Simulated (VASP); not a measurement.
**Ta2NbO3: relaxation of cell and atoms with PBE**

The system is Ta2NbO3.

```
Ta Nb O
1.0
     5.15074    0.00000    0.00000
    -2.57537    4.46068    0.00000
     0.00000    0.00000    3.20815
Ta Nb O
2 1 3
Direct
  0.33333 0.66667 0.00000
  0.66667 0.33333 0.00000
  0.00000 0.00000 0.00000
  0.50000 0.00000 0.50000
  0.50000 0.50000 0.50000
  0.00000 0.50000 0.50000
```

The cell was generated, and may not be a known phase.

```json
{
 "Program": "VASP 6.6.1",
 "Task": "relaxation of cell and atoms",
 "Functional": "PBE",
 "Potentials or basis": "VASP PAW PBE potentials, release 64 (Ta_pv, Nb_sv, O)",
 "Cutoff": "600 eV",
 "k mesh": "12 × 12 × 12",
 "Occupations": "gaussian, width 0.1 eV",
 "Spin": "no spin polarisation",
 "Dipole correction": "no",
 "Further INCAR settings": "ALGO = Normal; EDIFF = 1e-06; IBRION = 2; EDIFFG = -0.01; NSW = 100; ISIF = 3"
}
```

```json
{
 "Relaxed volume": "12.30 Å³/atom",
 "Relaxed cell": "a = 5.142 Å, b = 5.142 Å, c = 3.222 Å, α = 90.00°, β = 90.00°, γ = 120.00°",
 "Space group after relaxing (to 0.1 Å)": "P6/mmm (No. 191)",
 "Energy gained by relaxing": "0.3 meV/atom",
 "Ionic steps": "5",
 "Pressure after relaxing": "0.1 GPa",
 "Band gap on the k mesh": "zero (an odd number of electrons rules out a gap without spin polarisation)"
}
```

The path:
| step | energy change (eV) | largest force (eV/Å) | pressure (GPa) | volume (Å³) |
| --- | --- | --- | --- | --- |
| 1 | 0.0000 | 0.0000 | 0.34 | 73.71 |
| 2 | -0.0012 | 0.0000 | -0.69 | 73.99 |
| 3 | -0.0016 | 0.0000 | -0.35 | 73.90 |
| 4 | -0.0016 | 0.0000 | 0.30 | 73.67 |
| 5 | -0.0018 | 0.0000 | 0.06 | 73.77 |

Final structure:
```
CELL_PARAMETERS angstrom
5.14227 0.00000 0.00000
-2.57113 4.45334 0.00000
0.00000 0.00000 3.22151
ATOMIC_POSITIONS crystal
Ta 0.33333 0.66667 0.00000
Ta 0.66667 0.33333 0.00000
Nb 0.00000 0.00000 0.00000
O 0.50000 0.00000 0.50000
O 0.50000 0.50000 0.50000
O 0.00000 0.50000 0.50000
```

Levels at points of the mesh, in eV from the Fermi level:
| k point | band 22 | band 23 | band 24 | band 25 | band 26 | band 27 | band 28 | band 29 | band 30 | band 31 |
| --- | --- | --- | --- | --- | --- | --- | --- | --- | --- | --- |
| (0.00, 0.00, 0.00) | -4.34 | -3.65 | -2.12 | -0.59 | -0.59 | 0.15 | 0.15 | 0.28 | 0.28 | 1.27 |
| (0.50, 0.00, 0.00) | -4.31 | -2.64 | -2.38 | -1.83 | -0.08 | 0.10 | 0.12 | 1.34 | 1.54 | 1.68 |
| (0.00, 0.00, 0.50) | -3.43 | -1.54 | -1.12 | -1.12 | -0.11 | -0.11 | 0.85 | 0.85 | 2.01 | 2.01 |
| (0.50, 0.00, 0.50) | -3.83 | -3.01 | -1.50 | -0.61 | -0.50 | -0.20 | 0.28 | 0.53 | 2.57 | 2.88 |

Wall time 27 min on 1 thread of Intel(R) Xeon(R) Platinum 8175M CPU @ 2.50GHz (Skylake/Cascade Lake), with other jobs on the host, peak memory 0.49 GiB.

Caveat: spin-orbit coupling is left out, which moves the levels of the heavy elements; an odd number of electrons without spin polarisation forces a metal; a magnetic or distorted state may lie lower.
